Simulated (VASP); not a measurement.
Wanted: the native input for a VASP 6.6.1 run.

```
Task                   : single point
Functional             : r2SCAN
Potentials or basis    : VASP PAW PBE potentials, release 64 (F, H, Ca_sv)
Cutoff                 : 660 eV
k mesh                 : 7 × 7 × 4
Occupations            : methfessel-paxton, width 0.1398 eV
Spin                   : no spin polarisation
Dipole correction      : no
Further INCAR settings : ALGO = Normal; EDIFF = 1e-06; NBANDS = 27
```

Crystal: CaHF.

```
F H Ca
1.0
     3.42956    0.00000    0.00000
     0.00000    3.42956    0.00000
     0.00000    0.00000    5.91748
F H Ca
2 2 2
Direct
  0.25000 0.25000 0.63248
  0.75000 0.75000 0.36752
  0.75000 0.25000 0.00000
  0.25000 0.75000 0.00000
  0.25000 0.25000 0.23707
  0.75000 0.75000 0.76293
```

These files were run (other wordings do the same):

POSCAR

```
CaHF
1.0
    3.4295571746      0.0000000000      0.0000000000
    0.0000000000      3.4295571746      0.0000000000
    0.0000000000      0.0000000000      5.9174800906
F H Ca
2 2 2
Direct
    0.2500000000      0.2500000000      0.6324751343
    0.7500000000      0.7500000000      0.3675248657
    0.7500000000      0.2500000000      0.0000000000
    0.2500000000      0.7500000000      0.0000000000
    0.2500000000      0.2500000000      0.2370740111
    0.7500000000      0.7500000000      0.7629259889
```

INCAR.step1

```
SYSTEM = CaHF
  PREC = Accurate
  ENCUT = 660
  ISMEAR = 1
  SIGMA = 0.1398
  LREAL = .FALSE.
  LASPH = .TRUE.
  NELM = 120
  NBANDS = 27
  GGA = PE
  ALGO = Normal
  EDIFF = 1E-5
  LWAVE = .TRUE.
  LCHARG = .FALSE.
  GGA_COMPAT = .FALSE.
```

INCAR.step2

```
SYSTEM = CaHF
  PREC = Accurate
  ENCUT = 660
  EDIFF = 1E-6
  ISMEAR = 1
  SIGMA = 0.1398
  LREAL = .FALSE.
  LASPH = .TRUE.
  NELM = 120
  ALGO = Normal
  ISIF = 2
  LWAVE = .FALSE.
  LCHARG = .FALSE.
  METAGGA = R2SCAN
  LMIXTAU = .TRUE.
  NBANDS = 27
  ISTART = 1
  GGA_COMPAT = .FALSE.
```

KPOINTS

```
regular mesh
0
G
  7 7 4
  0 0 0
```

Potentials or basis: VASP PAW PBE potentials, release 64 (F, H, Ca_sv).

Command:

```console
$ cat potpaw_PBE.64/F/POTCAR potpaw_PBE.64/H/POTCAR potpaw_PBE.64/Ca_sv/POTCAR > POTCAR
$ cp INCAR.step1 INCAR
$ mpirun -np 1 vasp_std > vasp.out
$ cp INCAR.step2 INCAR
$ mpirun -np 1 vasp_std > vasp.out
```

Results of the run:

The pressure is 0.4 GPa and the largest force is 0.020 eV/Å. The band gap on the k mesh is 3.71 eV.

Caveat: the PAW data sets were made with another functional, which shifts forces and pressure a little.

Run time: 2.4 min on 1 thread of Intel(R) Xeon(R) 6975P-C (Granite Rapids), with other jobs on the host, peak memory 0.25 GiB.
